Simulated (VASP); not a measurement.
# HfTl2PbS4 (P1) in VASP: single point with r2SCAN

Aim: the single point of HfTl2PbS4 with r2SCAN.

Program: VASP 6.6.1. These are calculated values, not measurements. Logs are shortened: lines on timing, memory, paths and dates and some standing lists are left out, and cuts for length are marked.

## Step 1: The cell of the first run

The typed cell holds 16 atoms: a = 8.287 Å, b = 8.849 Å, c = 6.692 Å, α = 73.69°, β = 89.42°, γ = 117.38°.

## Step 2: Single point, r2SCAN

The input, POSCAR:

```
HfTl2PbS4
1.0
    0.0390070000      8.2865400000     -0.0308960000
    7.8376150000     -4.1065910000      0.0745780000
    2.2005800000      0.0342920000     -6.3201130000
Tl Pb Hf S
4 2 2 8
Direct
    0.6303930000      0.5140550000      0.7714950000
    0.1422020000      0.5167340000      0.7471550000
    0.3627520000      0.4758230000      0.2028320000
    0.8413600000      0.5059460000      0.2561440000
    0.6082930000      0.0064060000      0.7304270000
    0.3557360000      0.9934510000      0.2465090000
    0.0968530000      0.9766970000      0.7455460000
    0.8741300000      0.9873860000      0.2236550000
    0.1700050000      0.1450360000      0.0064440000
    0.9604570000      0.8161520000      0.4664380000
    0.8399150000      0.8227000000      0.0072530000
    0.9963090000      0.2075740000      0.4841220000
    0.4017100000      0.2151450000      0.5224790000
    0.2094590000      0.7971330000      0.9291730000
    0.5980690000      0.8188930000      0.4766370000
    0.7716440000      0.2157810000      0.0719780000
```

The input, INCAR.step1:

```
PREC = Accurate
ENCUT = 550
ISMEAR = -1
SIGMA = 0.1
LREAL = False
LASPH = True
NELM = 120
NBANDS = 88
GGA = PE
ALGO = Normal
EDIFF = 1E-5
LWAVE = True
LCHARG = False
GGA_COMPAT = False
```

The input, INCAR.step2:

```
PREC = Accurate
ENCUT = 550
EDIFF = 1E-6
ISMEAR = -1
SIGMA = 0.1
LREAL = False
LASPH = True
NELM = 120
ALGO = Normal
ISIF = 2
LWAVE = False
LCHARG = True
METAGGA = R2SCAN
LMIXTAU = True
LELF = True
LVHAR = True
NBANDS = 88
ISTART = 1
GGA_COMPAT = False
```

The input, KPOINTS:

```
Automatic mesh
0
Gamma
  3 3 3
  0 0.5 0.5
```

Potentials or basis: VASP PAW PBE potentials, release 64 (Tl_d, Pb_d, Hf_pv, S).

Started as:

```sh
$ cat potpaw_PBE.64/Tl_d/POTCAR potpaw_PBE.64/Pb_d/POTCAR potpaw_PBE.64/Hf_pv/POTCAR potpaw_PBE.64/S/POTCAR > POTCAR
$ cp INCAR.step1 INCAR
$ mpirun -np 1 vasp_std > vasp.out
$ cp INCAR.step2 INCAR
$ mpirun -np 1 vasp_std > vasp.out
```

OUTCAR:

```text
PREC = Accurate
   ENCUT = 550
   EDIFF = 1E-6
   ISMEAR = -1
   LREAL = False
   LASPH = True
   NELM = 120
   ISIF = 2
   METAGGA = R2SCAN
   ISTART = 1

 ion  position               nearest neighbor table
   1  0.630  0.514  0.771-  10 2.98  15 2.99  11 3.33  13 3.36   3 3.46   4 3.70   4 3.88   2 4.06

   2  0.142  0.517  0.747-  14 2.90  16 3.21   9 3.37  12 3.43   3 3.59   1 4.06
   3  0.363  0.476  0.203-  13 2.82  12 3.02   9 3.28   1 3.46   2 3.59   4 3.88
   4  0.841  0.506  0.256-  11 2.84  16 2.98  10 3.19  14 3.19  13 3.43  12 3.44   1 3.70   3 3.88
                             1 3.88
   5  0.608  0.006  0.730-  15 2.66  14 3.00  12 3.03  13 3.13  16 3.26  11 3.32   6 3.87   6 3.97
                             8 3.99
   6  0.356  0.993  0.247-   9 2.74  13 2.96  14 3.03  10 3.04  16 3.08  15 3.22   5 3.87   7 3.88
                             5 3.97   8 3.97   7 4.00
   7  0.097  0.977  0.746-  14 2.28  11 2.32   9 2.51  13 2.51  10 2.62  12 2.74   8 3.72   6 3.88
                             6 4.00
   8  0.874  0.987  0.224-  10 2.26  11 2.26  15 2.38   9 2.39  16 2.51  12 2.83   7 3.72   6 3.97
                             5 3.99
   9  0.170  0.145  0.006-   8 2.39   7 2.51   6 2.74   3 3.28   2 3.37
  10  0.960  0.816  0.466-   8 2.26   7 2.62   1 2.98   6 3.04   4 3.19
  11  0.840  0.823  0.007-   8 2.26   7 2.32   4 2.84   5 3.32   1 3.33
  12  0.996  0.208  0.484-   7 2.74   8 2.83   3 3.02   5 3.03   2 3.43   4 3.44
  13  0.402  0.215  0.522-   7 2.51   3 2.82   6 2.96   5 3.13   1 3.36   4 3.43
  14  0.209  0.797  0.929-   7 2.28   2 2.90   5 3.00   6 3.03   4 3.19
  15  0.598  0.819  0.477-   8 2.38   5 2.66   1 2.99   6 3.22
  16  0.772  0.216  0.072-   8 2.51   4 2.98   6 3.08   2 3.21   5 3.26

  LATTYP: Found a triclinic cell.
 ALAT       =    14.7672168649
 B/A-ratio  =     0.5611544464
 C/A-ratio  =     0.4531897016
 COS(alpha) =     0.0101927957
 COS(beta)  =     0.1797646002
 COS(gamma) =     0.8467050378

  Lattice vectors:

 A1 = (  -7.9156290000, -12.4664890000,  -0.0127860000)
 A2 = (  -0.0390070000,  -8.2865400000,   0.0308960000)
 A3 = (  -2.2005800000,  -0.0342920000,   6.3201130000)

Analysis of symmetry for initial positions (statically):
=====================================================================
 Subroutine PRICEL returns:
 Original cell was already a primitive cell.

 Routine SETGRP: Setting up the symmetry group for a
 triclinic supercell.

 Subroutine GETGRP returns: Found  1 space group operations
 (whereof  1 operations were pure point group operations)
 out of a pool of  2 trial point group operations.

The static configuration has the point symmetry C_1 .
[... 136 lines left out ...]
   ISIF   =      2    stress and relaxation
   ISYM   =      2    0-nonsym 1-usesym 2-fastsym
   POTIM  = 0.5000    time-step for ionic-motion
   TEBEG  =    0.0;   TEEND  =   0.0 temperature during run
   PSTRESS=    0.0 pullay stress
   NELECT =     148.0000    total number of electrons
   NUPDOWN=      -1.0000    fix difference up-down
   EMIN   =  10.00;   EMAX   =-10.00  energy-range for DOS
   EFERMI =   0.00;   METHOD = LEGACY
   ISMEAR =    -1;   SIGMA  =   0.10  broadening in eV -4-tet -1-fermi 0-gaus
   EFERMI_NEDOS =   21; number of points for ismear=-14 and -15
   IALGO  =     38    algorithm
   IMIX   =      4    mixing-type and parameters
     AMIX     =   0.40;   BMIX     =  1.00
     AMIX_MAG =   1.60;   BMIX_MAG =  1.00
  volume/ion in A,a.u.               =      25.78       174.00
  Fermi-wavevector in a.u.,A,eV,Ry     =   1.163236  2.198198 18.410304  1.353119
  Thomas-Fermi vector in A             =   2.299789
   LORBIT       =      0    0 simple, 1 ext, 2 COOP (PROOUT), +10 PAW based schemes
   METAGGA = R2SCAN    functional components
   LHFCALC =     F    Hartree Fock is set to
   AEXX    =    0.0000 exact exchange contribution
   IVDW    =     0    specifies the selected vdW correction
   LEPSILON=     F    determine dielectric tensor
   LRPA    =     F    only Hartree local field effects (RPA)
 non-spin polarized calculation
  energy-cutoff  :      550.00
  volume of cell :      412.56
 maximum number of plane-waves:     12106
   NGX = 31   NGY = 33   NGZ = 25

 number of electron     147.9999999 magnetization

 Free energy of the ion-electron system (eV)
  ---------------------------------------------------
  ext. energy  EPLUGINS =         0.00000000
  ---------------------------------------------------
  free energy    TOTEN  =      -493.02591497 eV

  energy without entropy =     -493.02528280  energy(sigma->0) =     -493.02559888

 E-fermi :   5.0244     XC(G=0): -10.0239

 val. band max:        4.2771217597   @ k =   0.3333   0.1667   0.1667
 cond. band min:       5.6750906725   @ k =  -0.0000   0.1667   0.1667
 fundamental gap:      1.3979689128
 Fermi energy:         5.0244351352

 k-point     1 :      -0.0000    0.1667    0.1667
  band No.  band energies     occupation
      1     -27.5568      2.00000
      2     -27.4778      2.00000
      3     -27.4621      2.00000
      4     -27.1197      2.00000
      5     -27.0772      2.00000
      6     -27.0580      2.00000
[... 1235 lines left out ...]
     85       7.7212      0.00000
     86       7.8907      0.00000
 [bands above 86 left out]

------------------------ aborting loop because EDIFF is reached ----------------------------------------

  FORCE on cell =-STRESS in cart. coord.  units (eV):
  Direction    XX          YY          ZZ          XY          YZ          ZX
  --------------------------------------------------------------------------------------
  -------------------------------------------------------------------------------------
  Total       12.6159106     16.9534157     15.3986439     -0.9224941     -0.4016316      1.7571378
  in kB       48.9944670     65.8393669     59.8013397     -3.5825481     -1.5597546      6.8239253
  external PRESSURE =      58.2117245 kB  Pullay stress =       0.0000000 kB

 VOLUME and BASIS-vectors are now :
 -----------------------------------------------------------------------------
  energy-cutoff  :      550.00
  volume of cell :      412.56
      direct lattice vectors                 reciprocal lattice vectors
     0.039007000  8.286540000 -0.030896000     0.062904447  0.120465620  0.022556128
     7.837615000 -4.106591000  0.074578000     0.126942528 -0.000432765  0.044197366
     2.200580000  0.034292000 -6.320113000     0.001190426 -0.000594005 -0.157813752

 POSITION                                       TOTAL-FORCE (eV/Angst)
 -----------------------------------------------------------------------------------
      5.75129      3.13922     -4.85708        -0.252942     -0.084692      0.062841
      5.69968     -0.91803     -4.68796        -0.735990     -0.044796      0.211029
      4.18982      1.05890     -1.25764        -0.110162     -0.392285     -0.267740
      4.56189      4.90303     -1.60712        -0.587155      0.551523     -0.527062
      1.68130      5.03939     -4.63470         0.891616      0.374185      0.105136
      8.34263     -1.12342     -1.49487         0.133256      0.405702     -0.189298
[... 8 lines left out ...]
      7.49037      1.60941     -2.96981        -1.585982     -2.164215     -0.766690
      1.87970      5.51060     -0.46266        -0.063361     -0.747154      0.988139
 -----------------------------------------------------------------------------------
    total drift:                                0.000127      0.000100      0.000259

  FREE ENERGIE OF THE ION-ELECTRON SYSTEM (eV)
  ---------------------------------------------------
  free  energy   TOTEN  =      -493.0259149655 eV

  energy  without entropy=     -493.0252827973  energy(sigma->0) =     -493.02559888
```

It took 34 min on 1 thread of Intel Xeon Platinum 8488C (Sapphire Rapids), shared host; peak memory 0.85 GiB.

Results:

```
Free energy            : -493.0259 eV
Pressure               : 5.8 GPa
Largest force          : 4.994 eV/Å
Band gap on the k mesh : 1.40 eV (least direct gap 1.78 eV)
```

Forces on the atoms (eV/Å):
```
Tl  -0.253 -0.085  0.063
Tl  -0.736 -0.045  0.211
Tl  -0.110 -0.392 -0.268
Tl  -0.587  0.552 -0.527
Pb   0.892  0.374  0.105
Pb   0.133  0.406 -0.189
Hf   1.871 -0.771  3.052
Hf   4.129 -2.578 -0.032
S    2.594  1.566  1.077
S   -1.201  3.616 -3.228
S   -3.759 -2.880  0.967
S   -0.103 -0.056 -0.402
S   -0.059  1.217  0.125
S   -1.162  1.988 -1.175
S   -1.586 -2.164 -0.767
S   -0.063 -0.747  0.988
```

Caveat: the cell stands under pressure; the PAW data sets were made with another functional, which shifts forces and pressure a little; spin-orbit coupling is left out, which moves the levels of the heavy elements; a shifted mesh leaves out Γ, where band edges can lie. A k mesh can miss the band edges.
